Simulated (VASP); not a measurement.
TaBe, 4 atoms in the cell. The structure is cubic, space group Fd-3m (No. 227). Conventional cell: a = 5.931 Å, b = 5.931 Å, c = 5.931 Å, α = 90.00°, β = 90.00°, γ = 90.00°. Ta (site symmetry -43m) has 4 Ta at 2.57 Å and 10 Be at 2.57 to 2.97 Å within 3.4 Å. Within 3.4 Å of Be (site symmetry -43m) lie 10 Ta at 2.57 to 2.97 Å and 4 Be at 2.57 Å. 

| Item | Value |
| --- | --- |
| Program | VASP 6.6.1 |
| Task | relaxation of cell and atoms |
| Functional | PBE |
| Potentials or basis | VASP PAW PBE potentials, release 64 (Ta_pv, Be) |
| Cutoff | 600 eV |
| k mesh | 6 × 6 × 6 |
| Occupations | gaussian, width 0.1 eV |
| Spin | no spin polarisation |
| Dipole correction | no |
| Further INCAR settings | ALGO = Normal; EDIFF = 1e-07; IBRION = 2; EDIFFG = -0.04; NSW = 90; ISIF = 3 |

Potentials or basis: VASP PAW PBE potentials, release 64 (Ta_pv, Be).

Command:

```bash
$ cat potpaw_PBE.64/Ta_pv/POTCAR potpaw_PBE.64/Be/POTCAR > POTCAR
$ mpirun -np 1 vasp_std > vasp.out
```

Hardware: 1 thread of Oxide Virtual Turin-like Processor, with other jobs on the host.

Question: Estimate the wall time of this run.

Answer: Wall time 2 min on 1 thread of Oxide Virtual Turin-like Processor, with other jobs on the host, peak memory 0.18 GiB. Counts: scf iterations 33, k points 16, ion steps 3.
